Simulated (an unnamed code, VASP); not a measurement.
**In2Sb: VASP beside the unnamed code**

Contents of INCAR:

```
PREC = Accurate
ENCUT = 520
EDIFF = 1E-6
ISMEAR = 1
SIGMA = 0.5
LREAL = F
LASPH = T
NELM = 80
ALGO = Fast
ISIF = 2
LWAVE = F
LCHARG = F
GGA = PS
NBANDS = 40
```

Contents of KPOINTS:

```
regular mesh
0
Gamma
  12 12 6
```

The input POSCAR:

```
In2Sb
1.0
    5.3799042018      0.0000000000      0.0000000000
   -2.6899521009      4.6591337087      0.0000000000
    0.0000000000      0.0000000000      6.7225520000
In Sb
4 2
Direct
    0.6666666667      0.3333333333      0.2500000000
    0.3333333333      0.6666666667      0.7500000000
    0.0000000000      0.0000000000      0.5000000000
    0.0000000000      0.0000000000      0.0000000000
    0.6666666667      0.3333333333      0.7500000000
    0.3333333333      0.6666666667      0.2500000000
```

Input for the unnamed code:

```yaml
crystal:
  lattice:
    - [5.3799042018, 0.0, 0.0]
    - [-2.6899521009, 4.6591337087, 0.0]
    - [0.0, 0.0, 6.722552]
  atoms:
    - { symbol: In, position: [0.6666666667, 0.3333333333, 0.25] }
    - { symbol: In, position: [0.3333333333, 0.6666666667, 0.75] }
    - { symbol: In, position: [0.0, 0.0, 0.5] }
    - { symbol: In, position: [0.0, 0.0, 0.0] }
    - { symbol: Sb, position: [0.6666666667, 0.3333333333, 0.75] }
    - { symbol: Sb, position: [0.3333333333, 0.6666666667, 0.25] }
basis:
  ecutwfc: 420
kpoints:
  mp_grid: { grid: [12, 12, 6] }
hamiltonian:
  xc: pbesol
scf:
  occupations: { method: cold, width: 0.5 }
output:
  forces: true
  stress: true
  eigenvalues: true
```

Alike in both runs: task single point; functional PBEsol; k mesh 12 × 12 × 6; no spin polarisation.

```csv
,VASP,unnamed code
version,VASP 6.6.1,unnamed code
potentials or method,"VASP PAW PBE potentials, release 64 (In_d, Sb)","scalar-relativistic, plane waves, PAW"
plane-wave cutoff (eV),520,420
occupations,"methfessel-paxton of order 1, width 0.5 eV","cold, width 0.5 eV"
valence electrons in the cell,62,82
```

The unnamed code gave:

- gap on the k mesh at the Fermi level (eV): none
- pressure (GPa): -2.6
- traceless stress, the component that is largest in VASP (GPa): -0.55

Estimate VASP's values.

gap on the k mesh at the Fermi level (eV): none; pressure (GPa): -2.6; traceless stress, the component that is largest in VASP (GPa): -0.79.

VASP's potentials were made for PBE, not for PBEsol. A gap of «none» marks a metal or a gap that the smearing closes. VASP's potentials hold 62 valence electrons a cell and the unnamed code's 82, so a difference there can come from the potentials and not from the codes.

Neither program's run includes spin-orbit coupling.

Time and hardware:

|  | VASP | unnamed code |
| --- | --- | --- |
| wall time | not given | 25 s |
| run on | 1 core | 1 thread |
| processor | AMD EPYC 9R45 (Zen 5) | virtual AMD Turin (Zen 5) |
| launch command | `mpirun -np 1 vasp_std > vasp.out` | `dft run input.yaml --threads 1 --pin off --max-ram 2560MiB --backend cpu --events-out ev --progress --plain --runs-dir out` |

Each run was timed once on a host shared with other jobs, which can slow it. A run may also have computed things that aren't shown. The unnamed code was a development build.
